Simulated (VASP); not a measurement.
# Si2W (P6_222) in VASP: a series of runs

Runs on Si2W. Level: PBE. Tasks: single point.

Program: VASP 6.6.1. These are calculated values, not measurements. Logs are shortened: lines on timing, memory, paths and dates and some standing lists are left out, and cuts for length are marked.

**1. The cell of the first run**

It takes space group P6_222 (No. 180, hexagonal). The conventional cell has a = 4.717 Å, b = 4.717 Å, c = 6.360 Å, α = 90.00°, β = 90.00°, γ = 120.00°. Si (site symmetry 2) has 9 Si at 2.48 to 3.27 Å and 5 W at 2.54 to 2.80 Å within 3.3 Å. W (site symmetry 222) has 10 Si at 2.54 to 2.80 Å and 4 W at 3.17 Å within 3.4 Å.

**2. Single point, PBE**

Input file INCAR:

```
SYSTEM = Si2W
ALGO = Normal ; EDIFF = 1E-7
ENCUT = 520 ; GGA = PE
ISIF = 2 ; ISMEAR = 0
LASPH = .True. ; LCHARG = .False.
LREAL = .False. ; LWAVE = .False.
NBANDS = 43 ; NELM = 80
PREC = Accurate ; SIGMA = 0.03
```

Input file KPOINTS:

```
k-points
0
Gamma
  9 9 6
  0 0 0
```

Input file POSCAR:

```
Si2W
1.0
    4.7172346901      0.0000000000      0.0000000000
   -2.3586173451      4.0852450772      0.0000000000
    0.0000000000      0.0000000000      6.3602475327
Si W
6 3
Direct
    0.8425991990      0.6851983979      0.5000000000
    0.1574008010      0.8425991990      0.8333333333
    0.6851983979      0.8425991990      0.1666666667
    0.1574008010      0.3148016021      0.5000000000
    0.8425991990      0.1574008010      0.8333333333
    0.3148016021      0.1574008010      0.1666666667
    0.0000000000      0.5000000000      0.1666666667
    0.5000000000      0.5000000000      0.8333333333
    0.5000000000      0.0000000000      0.5000000000
```

Potentials or basis: VASP PAW PBE potentials, release 64 (Si, W_sv).

Run with:

```
$ cat potpaw_PBE.64/Si/POTCAR potpaw_PBE.64/W_sv/POTCAR > POTCAR
$ mpirun -np 1 vasp_std > vasp.out
```

OUTCAR:

```text
SYSTEM = Si2W
   EDIFF = 1E-7
   ENCUT = 520
   GGA = PE
   ISIF = 2
   ISMEAR = 0
   LASPH = .True.
   LREAL = .False.
   NELM = 80
   PREC = Accurate

 ion  position               nearest neighbor table
   1  0.843  0.685  0.500-   2 2.48   3 2.48   7 2.54   8 2.54   4 2.57   9 2.69   9 2.69   9 2.80
                             4 2.80   4 2.80   6 3.08   5 3.08
   2  0.157  0.843  0.833-   1 2.48   6 2.48   9 2.54   7 2.54   5 2.57   8 2.69   8 2.69   8 2.80
                             5 2.80   5 2.80   4 3.08   3 3.08
   3  0.685  0.843  0.167-   1 2.48   5 2.48   9 2.54   8 2.54   6 2.57   7 2.69   7 2.69   7 2.80
                             6 2.80   6 2.80   4 3.08   2 3.08
   4  0.157  0.315  0.500-   5 2.48   6 2.48   7 2.54   8 2.54   1 2.57   9 2.69   9 2.69   9 2.80
                             1 2.80   1 2.80   3 3.08   2 3.08
   5  0.843  0.157  0.833-   4 2.48   3 2.48   9 2.54   7 2.54   2 2.57   8 2.69   8 2.69   8 2.80
                             2 2.80   2 2.80   1 3.08   6 3.08
   6  0.315  0.157  0.167-   4 2.48   2 2.48   9 2.54   8 2.54   3 2.57   7 2.69   7 2.69   7 2.80
                             3 2.80   3 2.80   1 3.08   5 3.08
   7  0.000  0.500  0.167-   1 2.54   4 2.54   2 2.54   5 2.54   6 2.69   3 2.69   6 2.69   3 2.69
                             3 2.80   6 2.80   9 3.17   9 3.17   8 3.17   8 3.17
   8  0.500  0.500  0.833-   1 2.54   4 2.54   3 2.54   6 2.54   5 2.69   2 2.69   2 2.69   5 2.69
                             5 2.80   2 2.80   9 3.17   9 3.17   7 3.17   7 3.17
   9  0.500  0.000  0.500-   3 2.54   6 2.54   5 2.54   2 2.54   4 2.69   1 2.69   4 2.69   1 2.69
                             4 2.80   1 2.80   7 3.17   7 3.17   8 3.17   8 3.17

  LATTYP: Found a hexagonal cell.
 ALAT       =     4.7172346901
 C/A-ratio  =     1.3483000000

  Lattice vectors:

 A1 = (   4.7172346901,   0.0000000000,   0.0000000000)
 A2 = (  -2.3586173451,   4.0852450772,   0.0000000000)
 A3 = (   0.0000000000,   0.0000000000,   6.3602475327)

Analysis of symmetry for initial positions (statically):
=====================================================================
 Subroutine PRICEL returns:
 Original cell was already a primitive cell.

 Routine SETGRP: Setting up the symmetry group for a
 hexagonal supercell.

 Subroutine GETGRP returns: Found 12 space group operations
 (whereof  4 operations were pure point group operations)
 out of a pool of 24 trial point group operations.

The static configuration has the point symmetry D_2 .
 The point group associated with its full space group is D_6 .

Analysis of symmetry for dynamics (positions and initial velocities):
=====================================================================
 Subroutine PRICEL returns:
 Original cell was already a primitive cell.

 Routine SETGRP: Setting up the symmetry group for a
 hexagonal supercell.

 Subroutine GETGRP returns: Found 12 space group operations
 (whereof  4 operations were pure point group operations)
 out of a pool of 24 trial point group operations.

The dynamic configuration has the point symmetry D_2 .
 The point group associated with its full space group is D_6 .

 Subroutine INISYM returns: Found 12 space group operations
 (whereof  4 operations are pure point group operations),
 and found     1 'primitive' translations

----------------------------------------------------------------------------------------

                                     Primitive cell

  volume of cell :     122.5687

  direct lattice vectors                    reciprocal lattice vectors
     4.717234690  0.000000000  0.000000000     0.211988605  0.122391678  0.000000000
    -2.358617345  4.085245077  0.000000000     0.000000000  0.244783356  0.000000000
     0.000000000  0.000000000  6.360247533     0.000000000  0.000000000  0.157226585

  length of vectors
     4.717234690  4.717234690  6.360247533     0.244783356  0.244783356  0.157226585

  position of ions in fractional coordinates (direct lattice)
     0.842599199  0.685198398  0.500000000
     0.157400801  0.842599199  0.833333333
     0.685198398  0.842599199  0.166666667
     0.157400801  0.314801602  0.500000000
     0.842599199  0.157400801  0.833333333
     0.314801602  0.157400801  0.166666667
     1.000000000  0.500000000  0.166666667
     0.500000000  0.500000000  0.833333333
     0.500000000  0.000000000  0.500000000

  ion indices of the primitive-cell ions
   primitive index   ion index
                 1           1
                 2           2
                 3           3
                 4           4
                 5           5
                 6           6
                 7           7
                 8           8
                 9           9

----------------------------------------------------------------------------------------

 KPOINTS: k-points

Automatic generation of k-mesh.
 Grid dimensions read from file:
 generate k-points for:    9    9    6

 Generating k-lattice:

  Cartesian coordinates                     Fractional coordinates (reciprocal lattice)
     0.023554289  0.013599075  0.000000000     0.111111111 -0.000000000  0.000000000
     0.000000000  0.027198151  0.000000000     0.000000000  0.111111111  0.000000000
     0.000000000  0.000000000  0.026204431     0.000000000  0.000000000  0.166666667

  Length of vectors
     0.027198151  0.027198151  0.026204431

  Shift w.r.t. Gamma in fractional coordinates (k-lattice)
     0.000000000  0.000000000  0.000000000

 Subroutine IBZKPT returns following result:
 ===========================================

 Found     48 irreducible k-points:

 Following reciprocal coordinates:
            Coordinates               Weight
  0.000000  0.000000  0.000000      1.000000
  0.111111  0.000000  0.000000      6.000000
  0.222222 -0.000000  0.000000      6.000000
  0.333333 -0.000000  0.000000      6.000000
  0.444444 -0.000000  0.000000      6.000000
  0.111111  0.111111  0.000000      6.000000
[... 16 lines left out ...]
  0.333333  0.222222  0.166667     24.000000
  0.333333  0.333333  0.166667      4.000000
 [... further k-points ...]
   k-points           NKPTS =     48   k-points in BZ     NKDIM =     48   number of bands    NBANDS=     43
   number of dos      NEDOS =    301   number of ions     NIONS =      9
   total plane-waves  NPLWV =  62208
   dimension x,y,z NGX =    36 NGY =   36 NGZ =   48
   dimension x,y,z NGXF=    72 NGYF=   72 NGZF=   96
   ions per type =               6   3
   NGX,Y,Z   is equivalent  to a cutoff of  12.69, 12.69, 12.55 a.u.
   NGXF,Y,Z  is equivalent  to a cutoff of  25.37, 25.37, 25.09 a.u.
 SYSTEM =  Si2W
   PREC   = accura    normal or accurate (medium, high low for compatibility)
   ISTART =      0    job   : 0-new  1-cont  2-samecut
   ICHARG =      2    charge: 1-file 2-atom 10-const
   ISPIN  =      1    spin polarized calculation?
   LNONCOLLINEAR =      F non collinear calculations
   LSORBIT =      F    spin-orbit coupling
   LASPH  =      T    aspherical Exc in radial PAW
   ENCUT  =  520.0 eV  38.22 Ry    6.18 a.u.   8.77  8.77 11.83*2*pi/ulx,y,z
   NELM   =     80;   NELMIN=  2; NELMDL= -5     # of ELM steps
   EDIFF  = 0.1E-06   stopping-criterion for ELM
   LREAL  =      F    real-space projection
   EDIFFG = 0.1E-05   stopping-criterion for IOM
   NSW    =      0    number of steps for IOM
   IBRION =     -1    ionic relax: 0-MD 1-quasi-New 2-CG
   NFREE  =      0    steps in history (QN), initial steepest desc. (CG)
   ISIF   =      2    stress and relaxation
   ISYM   =      2    0-nonsym 1-usesym 2-fastsym
   POTIM  = 0.5000    time-step for ionic-motion
   TEBEG  =    0.0;   TEEND  =   0.0 temperature during run
   PSTRESS=    0.0 pullay stress
   NELECT =      66.0000    total number of electrons
   NUPDOWN=      -1.0000    fix difference up-down
   EMIN   =  10.00;   EMAX   =-10.00  energy-range for DOS
   EFERMI =   0.00;   METHOD = LEGACY
   ISMEAR =     0;   SIGMA  =   0.03  broadening in eV -4-tet -1-fermi 0-gaus
   EFERMI_NEDOS =   21; number of points for ismear=-14 and -15
   IALGO  =     38    algorithm
   IMIX   =      4    mixing-type and parameters
     AMIX     =   0.40;   BMIX     =  1.00
     AMIX_MAG =   1.60;   BMIX_MAG =  1.00
  volume/ion in A,a.u.               =      13.62        91.90
  Fermi-wavevector in a.u.,A,eV,Ry     =   1.331873  2.516876 24.135194  1.773887
  Thomas-Fermi vector in A             =   2.460851
   LORBIT       =      0    0 simple, 1 ext, 2 COOP (PROOUT), +10 PAW based schemes
   GGA     = PE    functional components
   LHFCALC =     F    Hartree Fock is set to
   AEXX    =    0.0000 exact exchange contribution
   IVDW    =     0    specifies the selected vdW correction
   LEPSILON=     F    determine dielectric tensor
   LRPA    =     F    only Hartree local field effects (RPA)
 non-spin polarized calculation
 Gauss-broadening in eV      SIGMA  =   0.03
  energy-cutoff  :      520.00
  volume of cell :      122.57
 maximum number of plane-waves:      3318
 NGX is ok and might be reduce to    36

 number of electron      65.9999992 magnetization

 Free energy of the ion-electron system (eV)
  ---------------------------------------------------
  ext. energy  EPLUGINS =         0.00000000
  ---------------------------------------------------
  free energy    TOTEN  =       -73.45325359 eV

  energy without entropy =      -73.45309554  energy(sigma->0) =      -73.45317457

 E-fermi :  12.5443     XC(G=0): -12.4706

 val. band max:       12.5340462947   @ k =   0.0000   0.0000   0.3333
 cond. band min:      12.5710590503   @ k =   0.2222   0.2222   0.0000
 fundamental gap:      0.0370127556
 Fermi energy:        12.5443261062

 k-point     1 :       0.0000    0.0000    0.0000
  band No.  band energies     occupation
      1     -61.9590      2.00000
      2     -61.9457      2.00000
      3     -61.9457      2.00000
      4     -26.3572      2.00000
      5     -26.3572      2.00000
      6     -26.3074      2.00000
[... 35 lines left out ...]
     42      15.4732      0.00000
     43      15.4732      0.00000
[... 1017 lines left out ...]
      3     -61.9460      2.00000
      4     -26.3638      2.00000
      5     -26.3544      2.00000
      6     -26.3394      2.00000
[... 35 lines left out ...]
     42      15.4049      0.00000
     43      15.4463      0.00000

 [... further k-points ...]

------------------------ aborting loop because EDIFF is reached ----------------------------------------

  FORCE on cell =-STRESS in cart. coord.  units (eV):
  Direction    XX          YY          ZZ          XY          YZ          ZX
  --------------------------------------------------------------------------------------
  -------------------------------------------------------------------------------------
  Total       -2.7008977     -2.7008977      9.9553172      0.0000000     -0.0000000      0.0000000
  in kB      -35.3052350    -35.3052350    130.1325888      0.0000000     -0.0000000      0.0000000
  external PRESSURE =      19.8407063 kB  Pullay stress =       0.0000000 kB

 VOLUME and BASIS-vectors are now :
 -----------------------------------------------------------------------------
  energy-cutoff  :      520.00
  volume of cell :      122.57
      direct lattice vectors                 reciprocal lattice vectors
     4.717234690  0.000000000  0.000000000     0.211988605  0.122391678  0.000000000
    -2.358617345  4.085245077  0.000000000     0.000000000  0.244783356  0.000000000
     0.000000000  0.000000000  6.360247533     0.000000000  0.000000000  0.157226585

 POSITION                                       TOTAL-FORCE (eV/Angst)
 -----------------------------------------------------------------------------------
      2.35862      2.79920      3.18012         0.000000     -0.686187      0.000000
     -1.24487      3.44222      5.30021         0.594255     -0.343093      0.000000
      1.24487      3.44222      1.06004        -0.594255     -0.343093      0.000000
     -0.00000      1.28604      3.18012        -0.000000      0.686187      0.000000
      3.60349      0.64302      5.30021        -0.594255      0.343093      0.000000
      1.11374      0.64302      1.06004         0.594255      0.343093     -0.000000
     -1.17931      2.04262      1.06004        -0.000000     -0.000000     -0.000000
      1.17931      2.04262      5.30021        -0.000000     -0.000000     -0.000000
      2.35862      0.00000      3.18012        -0.000000     -0.000000      0.000000
 -----------------------------------------------------------------------------------
    total drift:                                0.000000     -0.000000      0.000000

  FREE ENERGIE OF THE ION-ELECTRON SYSTEM (eV)
  ---------------------------------------------------
  free  energy   TOTEN  =       -73.4532535888 eV

  energy  without entropy=      -73.4530955423  energy(sigma->0) =      -73.45317457
```

Run time: 3 min. Hardware: 1 thread of Intel Xeon Platinum 8124M at 3.00GHz (Skylake/Cascade Lake), shared host; peak memory 0.35 GiB.

Results:

| Quantity | Value |
| --- | --- |
| Free energy | -73.4533 eV |
| Pressure | 2.0 GPa |
| Largest force | 0.686 eV/Å |
| Band gap on the k mesh | 0.04 eV (least direct gap 0.49 eV) |

Forces on the atoms (eV/Å):
```
Si   0.000 -0.686  0.000
Si   0.594 -0.343  0.000
Si  -0.594 -0.343  0.000
Si   0.000  0.686  0.000
Si  -0.594  0.343  0.000
Si   0.594  0.343  0.000
W    0.000  0.000  0.000
W    0.000  0.000  0.000
W    0.000  0.000  0.000
```

Caveat: the cell differs from its parent crystal (atoms shifted along a free coordinate, c/a of the conventional cell at fixed volume 1.3483); the stress differs along the axes, from -4 to 13 GPa; spin-orbit coupling is left out, which moves the levels of the heavy elements. A k mesh can miss the band edges.

**3. Single point, PBE (13.62 Å³/atom, c/a of the conventional cell at fixed volume 1.4635)**

Input file INCAR:

```
PREC = Accurate
ENCUT = 520
EDIFF = 1E-6
ISMEAR = 0
SIGMA = 0.03
LREAL = False
LASPH = True
NELM = 80
ALGO = Normal
ISIF = 2
LWAVE = False
LCHARG = False
GGA = PE
NBANDS = 43
```

Input file KPOINTS:

```
Automatic mesh
0
Gamma
  9 9 6
```

Input file POSCAR:

```
Si2W
1.0
    4.5900641255      0.0000000000      0.0000000000
   -2.2950320628      3.9751121377      0.0000000000
    0.0000000000      0.0000000000      6.7175588476
Si W
6 3
Direct
    0.8363432358      0.6726864716      0.5000000000
    0.1636567642      0.8363432358      0.8333333333
    0.6726864716      0.8363432358      0.1666666667
    0.1636567642      0.3273135284      0.5000000000
    0.8363432358      0.1636567642      0.8333333333
    0.3273135284      0.1636567642      0.1666666667
    0.0000000000      0.5000000000      0.1666666667
    0.5000000000      0.5000000000      0.8333333333
    0.5000000000      0.0000000000      0.5000000000
```

Potentials or basis: VASP PAW PBE potentials, release 64 (Si, W_sv).

Run with:

```
$ cat potpaw_PBE.64/Si/POTCAR potpaw_PBE.64/W_sv/POTCAR > POTCAR
$ mpirun -np 1 vasp_std > vasp.out
```

Wall time 2.9 min (1 thread of Intel Xeon Platinum 8124M at 3.00GHz (Skylake/Cascade Lake), shared host); peak memory 0.36 GiB.

The run converged. Its results:

* Free energy: -73.8175 eV
* Pressure: -0.1 GPa
* Largest force: 0.018 eV/Å
* Band gap on the k mesh: 0.18 eV (least direct gap 0.76 eV)

Forces in eV/Å, atoms in the order of the input:
```
Si   0.000 -0.018  0.000
Si   0.016 -0.009  0.000
Si  -0.016 -0.009  0.000
Si   0.000  0.018  0.000
Si  -0.016  0.009  0.000
Si   0.016  0.009  0.000
W    0.000  0.000  0.000
W    0.000  0.000  0.000
W    0.000  0.000  0.000
```

Stress tensor (GPa, compression positive):
```
 1.23  0.00  0.00
 0.00  1.23  0.00
 0.00  0.00 -2.72
```

Levels at points of the mesh, in eV from the valence-band top:
```csv
k point,band 31,band 32,band 33,band 34,band 35,band 36
"(0.00, 0.00, 0.00)",-2.82,-2.41,-0.86,2.33,2.33,2.34
"(0.00, 0.00, 0.50)",-2.40,-0.75,-0.75,1.80,2.08,2.08
```

Caveat: the cell differs from its parent crystal (c/a of the conventional cell at fixed volume 1.4635); spin-orbit coupling is left out, which moves the levels of the heavy elements. A k mesh can miss the band edges.
